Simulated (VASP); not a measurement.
A run of VASP 6.6.1:

Contents of INCAR:

```
SYSTEM = Mo
ALGO = Normal ; EDIFF = 1E-6
ENCUT = 520 ; GGA = RE
ISIF = 2 ; ISMEAR = -1
LASPH = .TRUE. ; LCHARG = .FALSE.
LREAL = .FALSE. ; LWAVE = .FALSE.
NBANDS = 28 ; NELM = 100
PREC = Accurate ; SIGMA = 0.1
```

The input KPOINTS:

```
k-points
0
G
  9 9 14
  0 0 0
```

Contents of POSCAR:

```
Mo
1.0
    4.6208388780      0.0000000000      0.0000000000
   -2.3104194390      4.0017638551      0.0000000000
    0.0000000000      0.0000000000      2.5368987675
Mo
3
Direct
    0.0000000000      1.0000000000      0.0000000000
    0.3333333333      0.6666666667      0.5000000000
    0.6666666667      0.3333333333      0.5000000000
```

Potentials or basis: VASP PAW PBE potentials, release 64 (Mo_sv).

The run is started by

```console
$ cat potpaw_PBE.64/Mo_sv/POTCAR > POTCAR
$ mpirun -np 1 vasp_std > vasp.out
```

Hardware: 1 thread of Intel(R) Xeon(R) Platinum 8259CL CPU @ 2.50GHz (Skylake/Cascade Lake), on a shared host.

Q: Estimate the wall time of this run.

A: Run time: 2.1 min on 1 thread of Intel(R) Xeon(R) Platinum 8259CL CPU @ 2.50GHz (Skylake/Cascade Lake), on a shared host, peak memory 0.22 GiB. Counts: scf iterations 13, k points 96.
